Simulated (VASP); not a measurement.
# ErAlF2 (P4/mmm) in VASP: notebook

ErAlF2 is run at these levels: PBE; tasks: single point.

All numbers are computed with VASP 6.6.1; they aren't measurements. Logs are shortened: lines on timing, memory, paths and dates and some standing lists are left out, and cuts for length are marked.

## (1) The cell of the first run

Symmetry: P4/mmm, No. 123, tetragonal system. The conventional cell has a = 3.699 Å, b = 3.699 Å, c = 5.587 Å, α = 90.00°, β = 90.00°, γ = 90.00°. Er (site symmetry 4/mmm) has 2 F at 2.13 Å within 2.8 Å. Al (site symmetry 4/mmm) has 8 F at 2.70 Å and 4 Al at 3.70 Å and 8 Er at 3.83 Å within 3.9 Å. Within 1.8 Å of F (site symmetry 4mm) lie 1 F at 1.32 Å.

The cell was generated, and may not be a known phase.

## (2) Single point, PBE

The input, INCAR:

```
ALGO = Normal
EDIFF = 1E-6
ENCUT = 600
GGA = PE
GGA_COMPAT = False
ISIF = 2
ISMEAR = 0
LASPH = True
LCHARG = False
LMAXMIX = 6
LREAL = False
LWAVE = False
NBANDS = 21
NELM = 200
PREC = Accurate
SIGMA = 0.1
```

The input, KPOINTS:

```
k-points
0
Gamma
  6 6 4
```

The input, POSCAR:

```
ErAlF2
1.0
    3.6993878600      0.0000000000      0.0000000000
    0.0000000000      3.6993878600      0.0000000000
    0.0000000000      0.0000000000      5.5865363200
Er Al F
1 1 2
Direct
    0.0000000000      0.0000000000      0.0000000000
    0.5000000000      0.5000000000      0.5000000000
    0.0000000000      0.0000000000      0.3817508600
    0.0000000000      0.0000000000      0.6182491400
```

Potentials or basis: VASP PAW PBE potentials, release 64 (Er_3, Al, F), 4f in core.

Started as:

```sh
cat potpaw_PBE.64/Er_3/POTCAR potpaw_PBE.64/Al/POTCAR potpaw_PBE.64/F/POTCAR > POTCAR
mpirun -np 1 vasp_std > vasp.out
```

OUTCAR:

```text
EDIFF = 1E-6
   ENCUT = 600
   GGA = PE
   ISIF = 2
   ISMEAR = 0
   LASPH = True
   LREAL = False
   NELM = 200
   PREC = Accurate

 ion  position               nearest neighbor table
   1  0.000  0.000  0.000-   3 2.13   4 2.13
   2  0.500  0.500  0.500-
   3  0.000  0.000  0.382-   4 1.32   1 2.13
   4  0.000  0.000  0.618-   3 1.32   1 2.13

  LATTYP: Found a simple tetragonal cell.
 ALAT       =     3.6993878600
 C/A-ratio  =     1.5101245210

  Lattice vectors:

 A1 = (   3.6993878600,   0.0000000000,   0.0000000000)
 A2 = (   0.0000000000,   3.6993878600,   0.0000000000)
 A3 = (   0.0000000000,   0.0000000000,   5.5865363200)

Analysis of symmetry for initial positions (statically):
=====================================================================
 Subroutine PRICEL returns:
 Original cell was already a primitive cell.

 Routine SETGRP: Setting up the symmetry group for a
 simple tetragonal supercell.

 Subroutine GETGRP returns: Found 16 space group operations
 (whereof 16 operations were pure point group operations)
 out of a pool of 16 trial point group operations.

The static configuration has the point symmetry D_4h.

Analysis of symmetry for dynamics (positions and initial velocities):
=====================================================================
 Subroutine PRICEL returns:
 Original cell was already a primitive cell.

 Routine SETGRP: Setting up the symmetry group for a
 simple tetragonal supercell.

 Subroutine GETGRP returns: Found 16 space group operations
 (whereof 16 operations were pure point group operations)
 out of a pool of 16 trial point group operations.

The dynamic configuration has the point symmetry D_4h.

 Subroutine INISYM returns: Found 16 space group operations
 (whereof 16 operations are pure point group operations),
 and found     1 'primitive' translations

----------------------------------------------------------------------------------------

                                     Primitive cell

  volume of cell :      76.4544

  direct lattice vectors                    reciprocal lattice vectors
     3.699387860  0.000000000  0.000000000     0.270314992  0.000000000  0.000000000
     0.000000000  3.699387860  0.000000000     0.000000000  0.270314992  0.000000000
     0.000000000  0.000000000  5.586536320     0.000000000  0.000000000  0.179001790

  length of vectors
     3.699387860  3.699387860  5.586536320     0.270314992  0.270314992  0.179001790

  position of ions in fractional coordinates (direct lattice)
     0.000000000  0.000000000  0.000000000
     0.500000000  0.500000000  0.500000000
     0.000000000  0.000000000  0.381750860
     0.000000000  0.000000000  0.618249140

  ion indices of the primitive-cell ions
   primitive index   ion index
                 1           1
                 2           2
                 3           3
                 4           4

----------------------------------------------------------------------------------------

 KPOINTS: k-points

Automatic generation of k-mesh.
 Grid dimensions read from file:
 generate k-points for:    6    6    4

 Generating k-lattice:

  Cartesian coordinates                     Fractional coordinates (reciprocal lattice)
     0.045052499  0.000000000  0.000000000     0.166666667  0.000000000  0.000000000
     0.000000000  0.045052499  0.000000000     0.000000000  0.166666667  0.000000000
     0.000000000  0.000000000  0.044750447     0.000000000  0.000000000  0.250000000

  Length of vectors
     0.045052499  0.045052499  0.044750447

  Shift w.r.t. Gamma in fractional coordinates (k-lattice)
     0.000000000  0.000000000  0.000000000

 Subroutine IBZKPT returns following result:
 ===========================================

 Found     30 irreducible k-points:

 Following reciprocal coordinates:
            Coordinates               Weight
  0.000000  0.000000  0.000000      1.000000
  0.166667  0.000000  0.000000      4.000000
  0.333333  0.000000  0.000000      4.000000
  0.500000  0.000000  0.000000      2.000000
  0.166667  0.166667  0.000000      4.000000
  0.333333  0.166667  0.000000      8.000000
[... 16 lines left out ...]
  0.333333  0.000000  0.500000      4.000000
  0.500000  0.000000  0.500000      2.000000
 [... further k-points ...]
   k-points           NKPTS =     30   k-points in BZ     NKDIM =     30   number of bands    NBANDS=     21
   number of dos      NEDOS =    301   number of ions     NIONS =      4
   total plane-waves  NPLWV =  43200
   dimension x,y,z NGX =    30 NGY =   30 NGZ =   48
   dimension x,y,z NGXF=    60 NGYF=   60 NGZF=   96
   ions per type =               1   1   2
   NGX,Y,Z   is equivalent  to a cutoff of  13.48, 13.48, 14.28 a.u.
   NGXF,Y,Z  is equivalent  to a cutoff of  26.96, 26.96, 28.57 a.u.
 SYSTEM =  unknown system
   PREC   = accura    normal or accurate (medium, high low for compatibility)
   ISTART =      0    job   : 0-new  1-cont  2-samecut
   ICHARG =      2    charge: 1-file 2-atom 10-const
   ISPIN  =      1    spin polarized calculation?
   LNONCOLLINEAR =      F non collinear calculations
   LSORBIT =      F    spin-orbit coupling
   LASPH  =      T    aspherical Exc in radial PAW
   ENCUT  =  600.0 eV  44.10 Ry    6.64 a.u.   7.39  7.39 11.16*2*pi/ulx,y,z
   NELM   =    200;   NELMIN=  2; NELMDL= -5     # of ELM steps
   EDIFF  = 0.1E-05   stopping-criterion for ELM
   LREAL  =      F    real-space projection
   EDIFFG = 0.1E-04   stopping-criterion for IOM
   NSW    =      0    number of steps for IOM
   IBRION =     -1    ionic relax: 0-MD 1-quasi-New 2-CG
   NFREE  =      0    steps in history (QN), initial steepest desc. (CG)
   ISIF   =      2    stress and relaxation
   ISYM   =      2    0-nonsym 1-usesym 2-fastsym
   POTIM  = 0.5000    time-step for ionic-motion
   TEBEG  =    0.0;   TEEND  =   0.0 temperature during run
   PSTRESS=    0.0 pullay stress
   NELECT =      26.0000    total number of electrons
   NUPDOWN=      -1.0000    fix difference up-down
   EMIN   =  10.00;   EMAX   =-10.00  energy-range for DOS
   EFERMI =   0.00;   METHOD = LEGACY
   ISMEAR =     0;   SIGMA  =   0.10  broadening in eV -4-tet -1-fermi 0-gaus
   EFERMI_NEDOS =   21; number of points for ismear=-14 and -15
   IALGO  =     38    algorithm
   IMIX   =      4    mixing-type and parameters
     AMIX     =   0.40;   BMIX     =  1.00
     AMIX_MAG =   1.60;   BMIX_MAG =  1.00
  volume/ion in A,a.u.               =      19.11       128.98
  Fermi-wavevector in a.u.,A,eV,Ry     =   1.142699  2.159388 17.765955  1.305761
  Thomas-Fermi vector in A             =   2.279396
   LORBIT       =      0    0 simple, 1 ext, 2 COOP (PROOUT), +10 PAW based schemes
   GGA     = PE    functional components
   LHFCALC =     F    Hartree Fock is set to
   AEXX    =    0.0000 exact exchange contribution
   IVDW    =     0    specifies the selected vdW correction
   LEPSILON=     F    determine dielectric tensor
   LRPA    =     F    only Hartree local field effects (RPA)
 non-spin polarized calculation
 Gauss-broadening in eV      SIGMA  =   0.10
  energy-cutoff  :      600.00
  volume of cell :       76.45
 maximum number of plane-waves:      2583
 NGX is ok and might be reduce to    30
   NGX = 15   NGY = 15   NGZ = 23

 number of electron      25.9999987 magnetization

 Free energy of the ion-electron system (eV)
  ---------------------------------------------------
  ext. energy  EPLUGINS =         0.00000000
  ---------------------------------------------------
  free energy    TOTEN  =        -9.03294997 eV

  energy without entropy =       -9.00921903  energy(sigma->0) =       -9.02108450

 E-fermi :   4.0413     XC(G=0):  -9.3289

 val. band max:        4.0084181574   @ k =   0.0000   0.0000   0.5000
 cond. band min:       4.0583250113   @ k =   0.1667   0.0000   0.0000
 fundamental gap:      0.0499068539
 Fermi energy:         4.0412530479

 k-point     1 :       0.0000    0.0000    0.0000
  band No.  band energies     occupation
      1     -26.7210      2.00000
      2     -22.5381      2.00000
      3     -21.4259      2.00000
      4     -21.4259      2.00000
      5     -18.3266      2.00000
      6      -8.6328      2.00000
[... 13 lines left out ...]
     20       8.7405      0.00000
     21       9.2205      0.00000

 k-point     2 :       0.1667    0.0000    0.0000
  band No.  band energies     occupation
      1     -26.7161      2.00000
      2     -22.5327      2.00000
      3     -21.4715      2.00000
      4     -21.4222      2.00000
      5     -18.3241      2.00000
      6      -8.6236      2.00000
[... 13 lines left out ...]
     20       9.0014      0.00000
     21      10.2101      0.00000

 k-point     3 :       0.3333    0.0000    0.0000
  band No.  band energies     occupation
      1     -26.7064      2.00000
      2     -22.5218      2.00000
      3     -21.5613      2.00000
      4     -21.4148      2.00000
      5     -18.3192      2.00000
      6      -8.6045      2.00000
[... 13 lines left out ...]
     20       8.8758      0.00000
     21       9.7575      0.00000

 k-point     4 :       0.5000    0.0000    0.0000
  band No.  band energies     occupation
      1     -26.7016      2.00000
      2     -22.5163      2.00000
      3     -21.6055      2.00000
      4     -21.4110      2.00000
      5     -18.3167      2.00000
      6      -8.5946      2.00000
[... 13 lines left out ...]
     20       8.7474      0.00000
     21       8.9260      0.00000

 k-point     5 :       0.1667    0.1667    0.0000
  band No.  band energies     occupation
      1     -26.7115      2.00000
      2     -22.5273      2.00000
      3     -21.4687      2.00000
      4     -21.4662      2.00000
      5     -18.3217      2.00000
      6      -8.6151      2.00000
[... 13 lines left out ...]
     20       8.3070      0.00000
     21      10.8035      0.00000
[... 382 lines left out ...]
     20       9.3870      0.00000
     21       9.3882      0.00000

 k-point    22 :       0.1667    0.0000    0.5000
  band No.  band energies     occupation
      1     -26.8758      2.00000
      2     -21.4709      2.00000
      3     -21.4423      2.00000
      4     -21.4217      2.00000
      5     -19.7001      2.00000
      6      -7.4861      2.00000
[... 13 lines left out ...]
     20       9.0531      0.00000
     21      10.1598      0.00000

 k-point    23 :       0.3333    0.0000    0.5000
  band No.  band energies     occupation
      1     -26.8656      2.00000
      2     -21.5606      2.00000
      3     -21.4344      2.00000
      4     -21.4142      2.00000
      5     -19.6907      2.00000
      6      -7.4747      2.00000
[... 13 lines left out ...]
     20       8.4178      0.00000
     21      10.1040      0.00000

 k-point    24 :       0.5000    0.0000    0.5000
  band No.  band energies     occupation
      1     -26.8604      2.00000
      2     -21.6047      2.00000
      3     -21.4304      2.00000
      4     -21.4105      2.00000
      5     -19.6859      2.00000
      6      -7.4672      2.00000
[... 13 lines left out ...]
     20       9.1103      0.00000
     21      10.0802      0.00000

 [... further k-points ...]
[... 5 lines left out ...]
  --------------------------------------------------------------------------------------
  -------------------------------------------------------------------------------------
  Total        1.9108146      1.9108146     40.6766587      0.0000000      0.0000000      0.0000000
  in kB       40.0430155     40.0430155    852.4197291      0.0000000      0.0000000      0.0000000
  external PRESSURE =     310.8352533 kB  Pullay stress =       0.0000000 kB

 VOLUME and BASIS-vectors are now :
 -----------------------------------------------------------------------------
  energy-cutoff  :      600.00
  volume of cell :       76.45
      direct lattice vectors                 reciprocal lattice vectors
     3.699387860  0.000000000  0.000000000     0.270314992  0.000000000  0.000000000
     0.000000000  3.699387860  0.000000000     0.000000000  0.270314992  0.000000000
     0.000000000  0.000000000  5.586536320     0.000000000  0.000000000  0.179001790

 POSITION                                       TOTAL-FORCE (eV/Angst)
 -----------------------------------------------------------------------------------
      0.00000      0.00000      0.00000        -0.000000      0.000000      0.000000
      1.84969      1.84969      2.79327        -0.000000      0.000000      0.000000
      0.00000      0.00000      2.13267        -0.000000     -0.000000    -28.834782
      0.00000      0.00000      3.45387         0.000000      0.000000     28.834782
 -----------------------------------------------------------------------------------
    total drift:                                0.000000     -0.000000      0.000000

  FREE ENERGIE OF THE ION-ELECTRON SYSTEM (eV)
  ---------------------------------------------------
  free  energy   TOTEN  =        -9.0329499661 eV

  energy  without entropy=       -9.0092190273  energy(sigma->0) =       -9.02108450
```

It took 32 s on 1 thread of Intel Xeon 6975P-C (Granite Rapids), shared host; peak memory 0.22 GiB.

What came out:

- Free energy: -9.0329 eV
- Pressure: 31.1 GPa
- Largest force: 28.835 eV/Å
- Band gap on the k mesh: zero (bands 13 and 14 overlap by 1.47 eV)

Forces on the atoms (eV/Å):
```
Er    0.000   0.000   0.000
Al    0.000   0.000   0.000
F     0.000   0.000 -28.835
F     0.000   0.000  28.835
```

Levels at points of the mesh, in eV from the Fermi level:
```tsv
k point	band 10	band 11	band 12	band 13	band 14	band 15	band 16	band 17
(0.00, 0.00, 0.00)	-5.66	-5.66	-1.68	-0.61	-0.15	1.15	3.76	3.76
(0.50, 0.00, 0.00)	-5.61	-3.11	-1.87	0.30	0.89	1.11	1.96	1.97
(0.50, 0.50, 0.00)	-6.03	-3.67	0.45	0.96	1.19	1.19	1.64	1.96
(0.00, 0.00, 0.50)	-5.44	-5.28	-3.97	-1.00	-0.03	3.24	3.24	3.27
(0.50, 0.00, 0.50)	-5.40	-2.89	-1.41	-0.78	-0.51	-0.49	1.90	2.26
(0.50, 0.50, 0.50)	-5.74	-3.16	-1.56	-0.98	0.80	0.80	3.11	3.11
```

Caveat: the stress differs along the axes, from 4 to 85 GPa; spin-orbit coupling is left out, which moves the levels of the heavy elements; the 4f electrons are frozen in the core, so they carry no moment and show no levels; the run has no spin polarisation; forces of over 1 eV/Å act on the atoms, so gaps and moduli don't describe the material at rest. With open d or f shells a metallic result of PBE can be an artefact of self-interaction; +U or a hybrid may open a gap.

## (3) Single point, PBE

This run uses another cell than the first one, of 21.38 Å³/atom.

The input, INCAR:

```
ALGO = Normal
EDIFF = 1E-6
ENCUT = 600
GGA = PE
GGA_COMPAT = F
ISIF = 2
ISMEAR = 0
LASPH = T
LCHARG = T
LELF = T
LMAXMIX = 6
LREAL = F
LVHAR = T
LWAVE = F
NBANDS = 21
NELM = 200
PREC = Accurate
SIGMA = 0.1
```

KPOINTS is that of step 2.

The input, POSCAR:

```
ErAlF2
1.0
    3.4914876434      0.0000000000      0.0000000000
    0.0000000000      3.4914876434      0.0000000000
    0.0000000000      0.0000000000      7.0151955797
Er Al F
1 1 2
Direct
    0.0000000000      0.0000000000      0.0000000000
    0.5000000000      0.5000000000      0.5000000000
    0.0000000000      0.0000000000      0.2974944687
    0.0000000000      0.0000000000      0.7025055313
```

Potentials or basis: VASP PAW PBE potentials, release 64 (Er_3, Al, F), 4f in core.

Started as:

```sh
cat potpaw_PBE.64/Er_3/POTCAR potpaw_PBE.64/Al/POTCAR potpaw_PBE.64/F/POTCAR > POTCAR
mpirun -np 1 vasp_std > vasp.out
```

Wall time 37 s (1 thread of Intel Xeon 6975P-C (Granite Rapids), shared host); peak memory 0.24 GiB.

Results (log left out):

| Quantity | Value |
| --- | --- |
| Free energy | -18.6870 eV |
| Pressure | 0.6 GPa |
| Largest force | 0.233 eV/Å |
| Band gap on the k mesh | zero (bands 13 and 14 overlap by 0.06 eV) |

Forces on the atoms (eV/Å):
```
Er   0.000  0.000  0.000
Al   0.000  0.000  0.000
F    0.000  0.000  0.233
F    0.000  0.000 -0.233
```

Stress tensor (GPa, compression positive):
```
-0.07  0.00  0.00
 0.00 -0.07  0.00
 0.00  0.00  1.91
```

Levels at points of the mesh, in eV from the Fermi level:
```tsv
k point	band 11	band 12	band 13	band 14	band 15	band 16
(0.00, 0.00, 0.00)	-5.20	-4.71	-2.68	-0.04	-0.02	4.52
(0.50, 0.00, 0.00)	-5.15	-2.24	-0.99	0.51	1.30	1.43
(0.50, 0.50, 0.00)	-5.11	-2.44	-0.52	1.49	1.49	2.15
(0.00, 0.00, 0.50)	-5.56	-3.91	-3.43	-0.01	1.37	3.72
(0.50, 0.00, 0.50)	-5.48	-2.33	-0.82	0.40	0.85	1.63
(0.50, 0.50, 0.50)	-5.92	-2.22	-1.12	1.34	1.34	2.63
```

Caveat: spin-orbit coupling is left out, which moves the levels of the heavy elements; the 4f electrons are frozen in the core, so they carry no moment and show no levels; the run has no spin polarisation.

The gap in the log of VASP goes by the Fermi energy; the results here count the filled bands.